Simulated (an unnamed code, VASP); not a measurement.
## Ag: VASP beside the unnamed code

INCAR

```
SYSTEM = Ag
ALGO     = Normal         ! electronic algorithm
DIPOL    = 0.5 0.5 0.500
EDIFF    = 1E-7           ! SCF threshold, eV
ENCUT    = 520            ! plane-wave cutoff, eV
GGA      = PS             ! functional
IDIPOL   = 3            
ISIF     = 2              ! what is computed and relaxed
ISMEAR   = -1             ! smearing method
LASPH    = .TRUE.         ! aspherical terms in the spheres
LCHARG   = .FALSE.        ! write CHGCAR
LDIPOL   = .TRUE.       
LREAL    = .FALSE.        ! projectors in reciprocal space
LWAVE    = .FALSE.        ! write WAVECAR
NBANDS   = 24             ! bands
NELM     = 60             ! most SCF steps
PREC     = Accurate       ! precision mode
SIGMA    = 0.05           ! smearing width, eV
```

File KPOINTS:

```
k-points
0
G
  14 10 1
  0 0 0
```

POSCAR

```
Ag
1.0
    2.8669514164      0.0000000000      0.0000000000
    0.0000000000      4.0544815757      0.0000000000
    0.0000000000      0.0000000000     18.8670000000
Ag
3
Direct
    0.0000000000      0.0000000000      0.4269868055
    0.5000000000      0.5000000000      0.4999999909
    0.0000000000      0.0000000000      0.5730132036
```

Input for the unnamed code:

```yaml
crystal:
  lattice:
    - [2.8669514164, 0.0, 0.0]
    - [0.0, 4.0544815757, 0.0]
    - [0.0, 0.0, 18.867]
  atoms:
    - { symbol: Ag, position: [0.0, 0.0, 0.4269868055] }
    - { symbol: Ag, position: [0.5, 0.5, 0.4999999909] }
    - { symbol: Ag, position: [0.0, 0.0, 0.5730132036] }
kpoints:
  mp_grid: { grid: [14, 10, 1] }
scf:
  occupations: { method: fermi_dirac, width: 0.05 }
hamiltonian:
  xc: pbesol
  pseudopotentials:
    kind: all_electron
    lapw: { basis_error: 0.001 }
    relativity: none
output:
  forces: true
  stress: true
  eigenvalues: true
efield:
  axis: 3
  amplitude: 0
  dipole_correction: true
```

Alike in both runs: task single point; functional PBEsol; k mesh 14 × 10 × 1; occupations fermi-dirac, width 0.05 eV; no spin polarisation.

|  | VASP | unnamed code |
| --- | --- | --- |
| version | VASP 6.6.1 | unnamed code |
| potentials or method | VASP PAW PBE potentials, release 64 (Ag), cutoff 520 eV | all-electron LAPW, non-relativistic |

|  | VASP | unnamed code | unnamed code less VASP |
| --- | --- | --- | --- |
| rms of the force components (eV/Å) | 0.002 | 0.237 | +0.2356 |

VASP's potentials were made for PBE, not for PBEsol. Atom by atom the forces differ by 0.239 eV/Å (rms over components). One of these differences is far larger than is usual between the two programs; its cause wasn't traced. The unnamed code ran all-electron here, and VASP with PAW potentials.

Run times:

- unnamed code: 181 s of wall time on 1 thread of an Arm Neoverse V1, started by `dft run input.yaml --threads 1 --pin off --max-ram 3584MiB --backend cpu --events-out ev --progress --plain --runs-dir out`.

Each time is that of a single run on a shared host, so it is rough. A time includes anything else that the run computed. The unnamed code was a development build. These times show the scale of the cost.
